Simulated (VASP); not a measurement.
# MgO (Fm-3m) in VASP: single point with LDA

Aim: the single point of MgO with LDA.

All numbers are computed with VASP 6.6.1; they aren't measurements. Logs are shortened: lines on timing, memory, paths and dates and some standing lists are left out, and cuts for length are marked.

## 1. The cell of the first run

Symmetry: Fm-3m, No. 225, cubic system. The conventional cell has a = 4.161 Å, b = 4.161 Å, c = 4.161 Å, α = 90.00°, β = 90.00°, γ = 90.00°. Mg (site symmetry m-3m) has 6 O at 2.08 Å within 2.8 Å. O (site symmetry m-3m) has 6 Mg at 2.08 Å within 2.8 Å.

## 2. Single point, LDA

File INCAR:

```
PREC     = Accurate       # precision mode
ENCUT    = 840            # plane-wave cutoff, eV
EDIFF    = 1E-6           # SCF threshold, eV
ISMEAR   = 0              # smearing method
SIGMA    = 0.02           # smearing width, eV
LREAL    = False          # projectors in reciprocal space
LASPH    = True           # aspherical terms in the spheres
NELM     = 120            # most SCF steps
ALGO     = Normal         # electronic algorithm
ISIF     = 2              # what is computed and relaxed
LWAVE    = False          # write WAVECAR
LCHARG   = False          # write CHGCAR
NBANDS   = 15             # bands
GGA_COMPAT= False
```

File KPOINTS:

```
Automatic mesh
0
Gamma
  10 10 10
```

File POSCAR:

```
MgO
1.0
    0.0000000000      2.0803236700      2.0803236700
    2.0803236700      0.0000000000      2.0803236700
    2.0803236700      2.0803236700      0.0000000000
Mg O
1 1
Direct
    0.0000000000      0.0000000000      0.0000000000
    0.5000000000      0.5000000000      0.5000000000
```

Potentials or basis: VASP PAW LDA potentials, release 64 (Mg_sv, O).

The run is started by

```console
cat potpaw_LDA.64/Mg_sv/POTCAR potpaw_LDA.64/O/POTCAR > POTCAR
mpirun -np 1 vasp_std > vasp.out
```

OUTCAR:

```text
PREC = Accurate
   ENCUT = 840
   EDIFF = 1E-6
   ISMEAR = 0
   LREAL = False
   LASPH = True
   NELM = 120
   ISIF = 2

 ion  position               nearest neighbor table
   1  0.000  0.000  0.000-   2 2.08   2 2.08   2 2.08   2 2.08   2 2.08   2 2.08
   2  0.500  0.500  0.500-   1 2.08   1 2.08   1 2.08   1 2.08   1 2.08   1 2.08

  LATTYP: Found a face centered cubic cell.
 ALAT       =     4.1606473400

  Lattice vectors:

 A1 = (   0.0000000000,   2.0803236700,   2.0803236700)
 A2 = (   2.0803236700,   0.0000000000,   2.0803236700)
 A3 = (   2.0803236700,   2.0803236700,   0.0000000000)

Analysis of symmetry for initial positions (statically):
=====================================================================
 Subroutine PRICEL returns:
 Original cell was already a primitive cell.

 Routine SETGRP: Setting up the symmetry group for a
 face centered cubic supercell.

 Subroutine GETGRP returns: Found 48 space group operations
 (whereof 48 operations were pure point group operations)
 out of a pool of 48 trial point group operations.

The static configuration has the point symmetry O_h .

Analysis of symmetry for dynamics (positions and initial velocities):
=====================================================================
 Subroutine PRICEL returns:
 Original cell was already a primitive cell.

 Routine SETGRP: Setting up the symmetry group for a
 face centered cubic supercell.

 Subroutine GETGRP returns: Found 48 space group operations
 (whereof 48 operations were pure point group operations)
 out of a pool of 48 trial point group operations.

The dynamic configuration has the point symmetry O_h .

 Subroutine INISYM returns: Found 48 space group operations
 (whereof 48 operations are pure point group operations),
 and found     1 'primitive' translations

----------------------------------------------------------------------------------------

                                     Primitive cell

  volume of cell :      18.0062

  direct lattice vectors                    reciprocal lattice vectors
     0.000000000  2.080323670  2.080323670    -0.240347215  0.240347215  0.240347215
     2.080323670  0.000000000  2.080323670     0.240347215 -0.240347215  0.240347215
     2.080323670  2.080323670  0.000000000     0.240347215  0.240347215 -0.240347215

  length of vectors
     2.942021948  2.942021948  2.942021948     0.416293588  0.416293588  0.416293588

  position of ions in fractional coordinates (direct lattice)
     0.000000000  0.000000000  0.000000000
     0.500000000  0.500000000  0.500000000

  ion indices of the primitive-cell ions
   primitive index   ion index
                 1           1
                 2           2

----------------------------------------------------------------------------------------

 KPOINTS: Automatic mesh

Automatic generation of k-mesh.
 Grid dimensions read from file:
 generate k-points for:   10   10   10

 Generating k-lattice:

  Cartesian coordinates                     Fractional coordinates (reciprocal lattice)
    -0.024034721  0.024034721  0.024034721     0.100000000  0.000000000  0.000000000
     0.024034721 -0.024034721  0.024034721     0.000000000  0.100000000  0.000000000
     0.024034721  0.024034721 -0.024034721     0.000000000  0.000000000  0.100000000

  Length of vectors
     0.041629359  0.041629359  0.041629359

  Shift w.r.t. Gamma in fractional coordinates (k-lattice)
     0.000000000  0.000000000  0.000000000

 Subroutine IBZKPT returns following result:
 ===========================================

 Found     47 irreducible k-points:

 Following reciprocal coordinates:
            Coordinates               Weight
  0.000000  0.000000  0.000000      1.000000
  0.100000  0.000000  0.000000      8.000000
  0.200000  0.000000  0.000000      8.000000
  0.300000  0.000000  0.000000      8.000000
  0.400000  0.000000  0.000000      8.000000
  0.500000  0.000000  0.000000      4.000000
[... 16 lines left out ...]
  0.300000  0.300000  0.000000      6.000000
  0.400000  0.300000  0.000000     24.000000
 [... further k-points ...]
   k-points           NKPTS =     47   k-points in BZ     NKDIM =     47   number of bands    NBANDS=     15
   number of dos      NEDOS =    301   number of ions     NIONS =      2
   total plane-waves  NPLWV =  21952
   dimension x,y,z NGX =    28 NGY =   28 NGZ =   28
   dimension x,y,z NGXF=    56 NGYF=   56 NGZF=   56
   ions per type =               1   1
   NGX,Y,Z   is equivalent  to a cutoff of  15.82, 15.82, 15.82 a.u.
   NGXF,Y,Z  is equivalent  to a cutoff of  31.64, 31.64, 31.64 a.u.
 SYSTEM =  unknown system
   PREC   = accura    normal or accurate (medium, high low for compatibility)
   ISTART =      0    job   : 0-new  1-cont  2-samecut
   ICHARG =      2    charge: 1-file 2-atom 10-const
   ISPIN  =      1    spin polarized calculation?
   LNONCOLLINEAR =      F non collinear calculations
   LSORBIT =      F    spin-orbit coupling
   LASPH  =      T    aspherical Exc in radial PAW
   ENCUT  =  840.0 eV  61.74 Ry    7.86 a.u.   6.95  6.95  6.95*2*pi/ulx,y,z
   NELM   =    120;   NELMIN=  2; NELMDL= -5     # of ELM steps
   EDIFF  = 0.1E-05   stopping-criterion for ELM
   LREAL  =      F    real-space projection
   EDIFFG = 0.1E-04   stopping-criterion for IOM
   NSW    =      0    number of steps for IOM
   IBRION =     -1    ionic relax: 0-MD 1-quasi-New 2-CG
   NFREE  =      0    steps in history (QN), initial steepest desc. (CG)
   ISIF   =      2    stress and relaxation
   ISYM   =      2    0-nonsym 1-usesym 2-fastsym
   POTIM  = 0.5000    time-step for ionic-motion
   TEBEG  =    0.0;   TEEND  =   0.0 temperature during run
   PSTRESS=    0.0 pullay stress
   NELECT =      16.0000    total number of electrons
   NUPDOWN=      -1.0000    fix difference up-down
   EMIN   =  10.00;   EMAX   =-10.00  energy-range for DOS
   EFERMI =   0.00;   METHOD = LEGACY
   ISMEAR =     0;   SIGMA  =   0.02  broadening in eV -4-tet -1-fermi 0-gaus
   EFERMI_NEDOS =   21; number of points for ismear=-14 and -15
   IALGO  =     38    algorithm
   IMIX   =      4    mixing-type and parameters
     AMIX     =   0.40;   BMIX     =  1.00
     AMIX_MAG =   1.60;   BMIX_MAG =  1.00
  volume/ion in A,a.u.               =       9.00        60.76
  Fermi-wavevector in a.u.,A,eV,Ry     =   1.573888  2.974218 33.703325  2.477124
  Thomas-Fermi vector in A             =   2.675105
   LORBIT       =      0    0 simple, 1 ext, 2 COOP (PROOUT), +10 PAW based schemes
   GGA     = CA    functional components
   LHFCALC =     F    Hartree Fock is set to
   AEXX    =    0.0000 exact exchange contribution
   IVDW    =     0    specifies the selected vdW correction
   LEPSILON=     F    determine dielectric tensor
   LRPA    =     F    only Hartree local field effects (RPA)
 non-spin polarized calculation
 Gauss-broadening in eV      SIGMA  =   0.02
  energy-cutoff  :      840.00
  volume of cell :       18.01
 maximum number of plane-waves:      1010
   NGX = 13   NGY = 13   NGZ = 13

 number of electron      15.9999996 magnetization

 Free energy of the ion-electron system (eV)
  ---------------------------------------------------
  ext. energy  EPLUGINS =         0.00000000
  ---------------------------------------------------
  free energy    TOTEN  =       -13.23348797 eV

  energy without entropy =      -13.23348797  energy(sigma->0) =      -13.23348797

 E-fermi :   3.0538     XC(G=0): -12.1251

 val. band max:        2.8524293350   @ k =   0.0000   0.0000   0.0000
 cond. band min:       7.8868603740   @ k =   0.0000   0.0000   0.0000
 fundamental gap:      5.0344310390
 Fermi energy:         3.0538119582

 k-point     1 :       0.0000    0.0000    0.0000
  band No.  band energies     occupation
      1     -68.3653      2.00000
      2     -35.8218      2.00000
      3     -35.8218      2.00000
      4     -35.8218      2.00000
      5     -14.3277      2.00000
      6       2.8524      2.00000
      7       2.8524      2.00000
      8       2.8524      2.00000
      9       7.8869      0.00000
     10      18.5824      0.00000
     11      18.5824      0.00000
     12      18.5824      0.00000
     13      22.7082      0.00000
     14      24.3869      0.00000
     15      24.3869      0.00000

 k-point     2 :       0.1000    0.0000    0.0000
  band No.  band energies     occupation
      1     -68.3642      2.00000
      2     -35.8321      2.00000
      3     -35.8228      2.00000
      4     -35.8228      2.00000
      5     -14.2072      2.00000
      6       2.1872      2.00000
      7       2.7786      2.00000
      8       2.7786      2.00000
      9       8.5050      0.00000
     10      17.3477      0.00000
     11      18.8359      0.00000
     12      18.8359      0.00000
     13      23.6949      0.00000
     14      23.6949      0.00000
     15      24.4003      0.00000

 k-point     3 :       0.2000    0.0000    0.0000
  band No.  band energies     occupation
      1     -68.3615      2.00000
      2     -35.8588      2.00000
      3     -35.8255      2.00000
      4     -35.8255      2.00000
      5     -13.8746      2.00000
      6       0.8143      2.00000
      7       2.5917      2.00000
      8       2.5917      2.00000
      9       9.6738      0.00000
     10      15.8672      0.00000
     11      19.3624      0.00000
     12      19.3624      0.00000
     13      23.0106      0.00000
     14      23.0106      0.00000
     15      25.4152      0.00000
[... 343 lines left out ...]
 k-point    23 :       0.3000    0.3000    0.0000
  band No.  band energies     occupation
      1     -68.3557      2.00000
      2     -35.8833      2.00000
      3     -35.8448      2.00000
      4     -35.8448      2.00000
      5     -13.2135      2.00000
      6      -0.4290      2.00000
      7       1.8638      2.00000
      8       1.8638      2.00000
      9      11.9656      0.00000
     10      13.1263      0.00000
     11      17.4046      0.00000
     12      20.9355      0.00000
     13      20.9355      0.00000
     14      27.0987      0.00000
     15      30.6851      0.00000

 k-point    24 :       0.4000    0.3000    0.0000
  band No.  band energies     occupation
      1     -68.3534      2.00000
      2     -35.8962      2.00000
      3     -35.8515      2.00000
      4     -35.8485      2.00000
      5     -12.9369      2.00000
      6      -0.8815      2.00000
      7       1.4754      2.00000
      8       1.7086      2.00000
      9      12.5612      0.00000
     10      12.9908      0.00000
     11      16.5833      0.00000
     12      21.2046      0.00000
     13      21.4215      0.00000
     14      27.8666      0.00000
     15      30.2956      0.00000

 [... further k-points ...]

------------------------ aborting loop because EDIFF is reached ----------------------------------------

  FORCE on cell =-STRESS in cart. coord.  units (eV):
  Direction    XX          YY          ZZ          XY          YZ          ZX
  --------------------------------------------------------------------------------------
  -------------------------------------------------------------------------------------
  Total        0.0485854      0.0485854      0.0485854      0.0000000     -0.0000000     -0.0000000
  in kB        4.3230878      4.3230878      4.3230878      0.0000000     -0.0000000     -0.0000000
  external PRESSURE =       4.3230878 kB  Pullay stress =       0.0000000 kB

 VOLUME and BASIS-vectors are now :
 -----------------------------------------------------------------------------
  energy-cutoff  :      840.00
  volume of cell :       18.01
      direct lattice vectors                 reciprocal lattice vectors
     0.000000000  2.080323670  2.080323670    -0.240347215  0.240347215  0.240347215
     2.080323670  0.000000000  2.080323670     0.240347215 -0.240347215  0.240347215
     2.080323670  2.080323670  0.000000000     0.240347215  0.240347215 -0.240347215

 POSITION                                       TOTAL-FORCE (eV/Angst)
 -----------------------------------------------------------------------------------
      0.00000      0.00000      0.00000         0.000000      0.000000     -0.000000
      2.08032      2.08032      2.08032        -0.000000     -0.000000      0.000000
 -----------------------------------------------------------------------------------
    total drift:                                0.000000      0.000000      0.000000

  FREE ENERGIE OF THE ION-ELECTRON SYSTEM (eV)
  ---------------------------------------------------
  free  energy   TOTEN  =       -13.2334879674 eV

  energy  without entropy=      -13.2334879674  energy(sigma->0) =      -13.23348797
```

It took 21 s on 1 thread of Intel Xeon Platinum 8259CL at 2.50GHz (Skylake/Cascade Lake), shared host; peak memory 0.15 GiB.

What came out:

| Property | Result |
| --- | --- |
| Free energy | -13.2335 eV |
| Pressure | 0.4 GPa |
| Band gap on the k mesh | 5.03 eV |

Levels at points of the mesh, in eV from the valence-band top:
```tsv
k point	band 6	band 7	band 8	band 9	band 10	band 11
(0.00, 0.00, 0.00)	0.00	0.00	0.00	5.03	15.73	15.73
(0.50, 0.00, 0.00)	-4.86	-0.71	-0.71	7.97	12.83	16.39
(0.50, 0.50, 0.00)	-4.27	-1.42	-1.42	8.93	10.13	13.29
```
